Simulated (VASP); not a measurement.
Input of a VASP 6.6.1 run:

INCAR

```
  ALGO = Normal
  EDIFF = 1E-6
  ENCUT = 520
  GGA = PS
  ISIF = 2
  ISMEAR = -1
  LASPH = True
  LCHARG = False
  LREAL = False
  LWAVE = False
  NBANDS = 16
  NELM = 60
  PREC = Accurate
  SIGMA = 0.05
```

Contents of KPOINTS:

```
k-points
0
Gamma
  10 10 8
```

Contents of POSCAR:

```
AgB2
1.0
    2.9939732677      0.0000000000      0.0000000000
   -1.4969866338      2.5928569081      0.0000000000
    0.0000000000      0.0000000000      3.9410269823
Ag B
1 2
Direct
    0.0000000000      0.0000000000      0.0000000000
    0.6666666667      0.3333333333      0.5000000000
    0.3333333333      0.6666666667      0.5000000000
```

Potentials or basis: VASP PAW PBE potentials, release 64 (Ag, B).

The run is started by

```console
$ cat potpaw_PBE.64/Ag/POTCAR potpaw_PBE.64/B/POTCAR > POTCAR
$ mpirun -np 1 vasp_std > vasp.out
```

(1) What does it give for the band gap on the k mesh?

(2) What does it give for the pressure?

## Answers

(1) zero (an odd number of electrons rules out a gap without spin polarisation).

(2) 2.0 GPa.

Caveat: the PAW data sets were made with another functional, which shifts forces and pressure a little; an odd number of electrons without spin polarisation forces a metal; a magnetic or distorted state may lie lower.

Run time: the PBEsol single point behind this (3 atoms in its input) took 20 s of wall time on one MPI rank of Intel Xeon 8481C. The host was shared with other jobs, which can slow a run.
